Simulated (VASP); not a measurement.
## SbPt: single point with LDA

Crystal: SbPt.

```
Sb Pt
1.0
     4.11507    0.00000    0.00000
    -2.05753    3.56375    0.00000
     0.00000    0.00000    5.49819
Sb Pt
2 2
Direct
  0.33333 0.66667 0.25000
  0.66667 0.33333 0.75000
  0.00000 0.00000 0.00000
  0.00000 0.00000 0.50000
```

```json
{
 "Program": "VASP 6.6.1",
 "Task": "single point",
 "Functional": "LDA",
 "Potentials or basis": "VASP PAW LDA potentials, release 64 (Sb, Pt)",
 "Cutoff": "520 eV",
 "k mesh": "6 × 6 × 4",
 "Occupations": "gaussian, width 0.05 eV",
 "Spin": "no spin polarisation"
}
```

* Pressure: 0.3 GPa
* Band gap on the k mesh: zero (bands 15 and 16 overlap by 4.14 eV)

Stress tensor (GPa, compression positive):
```
0.27 0.00 0.00
0.00 0.27 0.00
0.00 0.00 0.38
```

Levels at points of the mesh, in eV from the Fermi level:
```tsv
k point	band 11	band 12	band 13	band 14	band 15	band 16	band 17	band 18	band 19	band 20
(0.00, 0.00, 0.00)	-2.22	-2.22	-0.07	-0.07	0.71	2.28	2.44	3.66	3.66	3.81
(0.50, 0.00, 0.00)	-3.15	-2.93	-2.73	-2.39	-2.19	-0.59	1.87	4.30	4.30	4.39
(0.00, 0.00, 0.50)	-3.68	-3.68	-1.23	-1.23	2.37	2.37	2.37	2.37	5.24	5.24
(0.50, 0.00, 0.50)	-3.25	-3.25	-3.11	-3.11	0.37	0.37	1.78	1.78	3.87	3.87
```

Run time: 43 s on 1 thread of Oxide Virtual Turin-like Processor, with other jobs on the host, peak memory 0.15 GiB.

Caveat: spin-orbit coupling is left out, which moves the levels of the heavy elements.
